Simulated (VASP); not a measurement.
# Li2Cu (I4/mmm) in VASP: single point with LDA

Aim: the single point of Li2Cu with LDA.

Everything below comes from runs of VASP 6.6.1. Logs are shortened: lines on timing, memory, paths and dates and some standing lists are left out, and cuts for length are marked.

## Step 1: The cell of the first run

It takes space group I4/mmm (No. 139, tetragonal). Conventional cell: a = 2.776 Å, b = 2.776 Å, c = 9.751 Å, α = 90.00°, β = 90.00°, γ = 90.00°. Within 3.4 Å of Li (site symmetry 4mm) lie 5 Cu at 2.51 to 3.32 Å and 9 Li at 2.63 to 3.12 Å. Within 3.4 Å of Cu (site symmetry 4/mmm) lie 10 Li at 2.51 to 3.32 Å and 4 Cu at 2.78 Å.

## Step 2: Single point, LDA

The input, INCAR:

```
PREC = Accurate
ENCUT = 520
EDIFF = 1E-7
ISMEAR = -1
SIGMA = 0.1
LREAL = False
LASPH = True
NELM = 100
ALGO = Normal
ISIF = 2
LWAVE = False
LCHARG = False
NBANDS = 16
```

The input, KPOINTS:

```
regular mesh
0
Gamma
  12 12 12
```

The input, POSCAR:

```
Li2Cu
1.0
    0.0000000000      2.7759030000      0.0000000000
    2.7759030000      0.0000000000      0.0000000000
    1.3879520000      1.3879520000     -4.8753690000
Li Cu
2 1
Direct
    0.3400000000      0.3400000000      0.3200000000
    0.6600000000      0.6600000000      0.6800000000
    0.0000000000      0.0000000000      0.0000000000
```

Potentials or basis: VASP PAW LDA potentials, release 64 (Li_sv, Cu).

Run with:

```
$ cat potpaw_LDA.64/Li_sv/POTCAR potpaw_LDA.64/Cu/POTCAR > POTCAR
$ mpirun -np 1 vasp_std > vasp.out
```

OUTCAR:

```text
PREC = Accurate
   ENCUT = 520
   EDIFF = 1E-7
   ISMEAR = -1
   LREAL = False
   LASPH = True
   NELM = 100
   ISIF = 2

 ion  position               nearest neighbor table
   1  0.340  0.340  0.320-   3 2.51   3 2.51   3 2.51   3 2.51
   2  0.660  0.660  0.680-   3 2.51   3 2.51   3 2.51   3 2.51
   3  0.000  0.000  0.000-   2 2.51   1 2.51   2 2.51   1 2.51   1 2.51   2 2.51   2 2.51   1 2.51

  LATTYP: Found a body centered tetragonal cell.
 ALAT       =     2.7759030000
 C/A-ratio  =     3.5126364286

  Lattice vectors:

 A1 = (  -1.3879520000,   1.3879510000,   4.8753690000)
 A2 = (   1.3879510000,  -1.3879520000,   4.8753690000)
 A3 = (   1.3879520000,   1.3879520000,  -4.8753690000)

Analysis of symmetry for initial positions (statically):
=====================================================================
 Subroutine PRICEL returns:
 Original cell was already a primitive cell.

 Routine SETGRP: Setting up the symmetry group for a
 body centered tetragonal supercell.

 Subroutine GETGRP returns: Found 16 space group operations
 (whereof 16 operations were pure point group operations)
 out of a pool of 16 trial point group operations.

The static configuration has the point symmetry D_4h.

Analysis of symmetry for dynamics (positions and initial velocities):
=====================================================================
 Subroutine PRICEL returns:
 Original cell was already a primitive cell.

 Routine SETGRP: Setting up the symmetry group for a
 body centered tetragonal supercell.

 Subroutine GETGRP returns: Found 16 space group operations
 (whereof 16 operations were pure point group operations)
 out of a pool of 16 trial point group operations.

The dynamic configuration has the point symmetry D_4h.

 Subroutine INISYM returns: Found 16 space group operations
 (whereof 16 operations are pure point group operations),
 and found     1 'primitive' translations

----------------------------------------------------------------------------------------

                                     Primitive cell

  volume of cell :      37.5678

  direct lattice vectors                    reciprocal lattice vectors
     0.000000000  2.775903000  0.000000000     0.000000000  0.360243135  0.102556377
     2.775903000  0.000000000  0.000000000     0.360243135  0.000000000  0.102556377
     1.387952000  1.387952000 -4.875369000     0.000000000  0.000000000 -0.205112680

[... 84 lines left out ...]
   NELM   =    100;   NELMIN=  2; NELMDL= -5     # of ELM steps
   EDIFF  = 0.1E-06   stopping-criterion for ELM
   LREAL  =      F    real-space projection
   EDIFFG = 0.1E-05   stopping-criterion for IOM
   NSW    =      0    number of steps for IOM
   IBRION =     -1    ionic relax: 0-MD 1-quasi-New 2-CG
   NFREE  =      0    steps in history (QN), initial steepest desc. (CG)
   ISIF   =      2    stress and relaxation
   ISYM   =      2    0-nonsym 1-usesym 2-fastsym
   POTIM  = 0.5000    time-step for ionic-motion
   TEBEG  =    0.0;   TEEND  =   0.0 temperature during run
   PSTRESS=    0.0 pullay stress
   NELECT =      17.0000    total number of electrons
   NUPDOWN=      -1.0000    fix difference up-down
   EMIN   =  10.00;   EMAX   =-10.00  energy-range for DOS
   EFERMI =   0.00;   METHOD = LEGACY
   ISMEAR =    -1;   SIGMA  =   0.10  broadening in eV -4-tet -1-fermi 0-gaus
   EFERMI_NEDOS =   21; number of points for ismear=-14 and -15
   IALGO  =     38    algorithm
   IMIX   =      4    mixing-type and parameters
     AMIX     =   0.40;   BMIX     =  1.00
     AMIX_MAG =   1.60;   BMIX_MAG =  1.00
  volume/ion in A,a.u.               =      12.52        84.51
  Fermi-wavevector in a.u.,A,eV,Ry     =   1.256857  2.375115 21.492972  1.579689
  Thomas-Fermi vector in A             =   2.390544
   LORBIT       =      0    0 simple, 1 ext, 2 COOP (PROOUT), +10 PAW based schemes
   GGA     = CA    functional components
   LHFCALC =     F    Hartree Fock is set to
   AEXX    =    0.0000 exact exchange contribution
   IVDW    =     0    specifies the selected vdW correction
   LEPSILON=     F    determine dielectric tensor
   LRPA    =     F    only Hartree local field effects (RPA)
 non-spin polarized calculation
  energy-cutoff  :      520.00
  volume of cell :       37.57
 maximum number of plane-waves:      1034
 NGX is ok and might be reduce to    24

 number of electron      17.0000000 magnetization

 Free energy of the ion-electron system (eV)
  ---------------------------------------------------
  ext. energy  EPLUGINS =         0.00000000
  ---------------------------------------------------
  free energy    TOTEN  =        -8.69140024 eV

  energy without entropy =       -8.66279649  energy(sigma->0) =       -8.67709837

 E-fermi :   3.6111     XC(G=0):  -9.9232

 val. band max:        3.5840178501   @ k =   0.5000   0.3333   0.0833
 cond. band min:       3.6177779191   @ k =   0.5000   0.3333   0.1667
 fundamental gap:      0.0337600690
 Fermi energy:         3.6110536927

 k-point     1 :       0.0000    0.0000    0.0000
  band No.  band energies     occupation
      1     -41.0902      2.00000
      2     -41.0163      2.00000
      3      -2.6016      2.00000
      4       0.1091      2.00000
      5       0.1845      2.00000
      6       1.1320      2.00000
[... 433 lines left out ...]
      3      -0.0076      2.00000
      4       0.4159      2.00000
      5       0.6596      2.00000
      6       0.7156      2.00000
[... 8 lines left out ...]
     15      16.0593      0.00000
     16      16.8566      0.00000

 [... further k-points ...]

------------------------ aborting loop because EDIFF is reached ----------------------------------------

  FORCE on cell =-STRESS in cart. coord.  units (eV):
  Direction    XX          YY          ZZ          XY          YZ          ZX
  --------------------------------------------------------------------------------------
  -------------------------------------------------------------------------------------
  Total        0.2731618      0.2731618      0.3001691      0.0000000     -0.0000000     -0.0000000
  in kB       11.6496926     11.6496926     12.8014909      0.0000000     -0.0000013     -0.0000013
  external PRESSURE =      12.0336254 kB  Pullay stress =       0.0000000 kB

 VOLUME and BASIS-vectors are now :
 -----------------------------------------------------------------------------
  energy-cutoff  :      520.00
  volume of cell :       37.57
      direct lattice vectors                 reciprocal lattice vectors
     0.000000000  2.775903000  0.000000000     0.000000000  0.360243135  0.102556377
     2.775903000  0.000000000  0.000000000     0.360243135  0.000000000  0.102556377
     1.387952000  1.387952000 -4.875369000     0.000000000  0.000000000 -0.205112680

 POSITION                                       TOTAL-FORCE (eV/Angst)
 -----------------------------------------------------------------------------------
      1.38795      1.38795     -1.56012        -0.000000     -0.000000      0.378300
      2.77590      2.77590     -3.31525         0.000000      0.000000     -0.378300
      0.00000      0.00000      0.00000         0.000000      0.000000      0.000000
 -----------------------------------------------------------------------------------
    total drift:                                0.000000      0.000000     -0.000000

  FREE ENERGIE OF THE ION-ELECTRON SYSTEM (eV)
  ---------------------------------------------------
  free  energy   TOTEN  =        -8.6914002438 eV

  energy  without entropy=       -8.6627964933  energy(sigma->0) =       -8.67709837
```

stdout:

```text
POSCAR found type information on POSCAR LiCu
 POSCAR found :  2 types and       3 ions
 scaLAPACK will be used
 LDA part: xc-table for (Slater(with rela. corr.)+CA(PZ))
 , standard interpolation
 POSCAR, INCAR and KPOINTS ok, starting setup
 FFT: planning ... GRIDC
 FFT: planning ... GRID_SOFT
 FFT: planning ... GRID
 WAVECAR not read
 entering main loop
```

It took 2.4 min on 1 thread of AMD EPYC 7R43 (Zen 3), shared host; peak memory 0.17 GiB.

What came out:

```yaml
Free_energy: -8.6914 eV
Largest_force: 0.378 eV/Å
Band_gap_on_the_k_mesh: zero (an odd number of electrons rules out a gap without spin polarisation)
```

Forces on the atoms (eV/Å):
```
Li   0.000  0.000  0.378
Li   0.000  0.000 -0.378
Cu   0.000  0.000  0.000
```

Levels at points of the mesh, in eV from the Fermi level:
```tsv
k point	band 7	band 8	band 9	band 10	band 11	band 12
(0.00, 0.00, 0.00)	-2.48	-2.17	0.15	0.23	11.12	11.12
(0.50, 0.00, 0.00)	-2.39	-0.88	-0.84	-0.23	4.25	7.73
(0.50, 0.50, 0.00)	-1.85	0.77	2.14	3.40	4.02	5.29
(0.00, 0.00, 0.50)	-2.47	-2.47	-2.17	4.67	9.44	9.44
```

Caveat: the cutoff is under 1.25 times the usual one of these potentials, so pressure, stress and relaxed cells hold a basis-set (Pulay) error.

The gap in the log of VASP goes by the Fermi energy; the results here count the filled bands.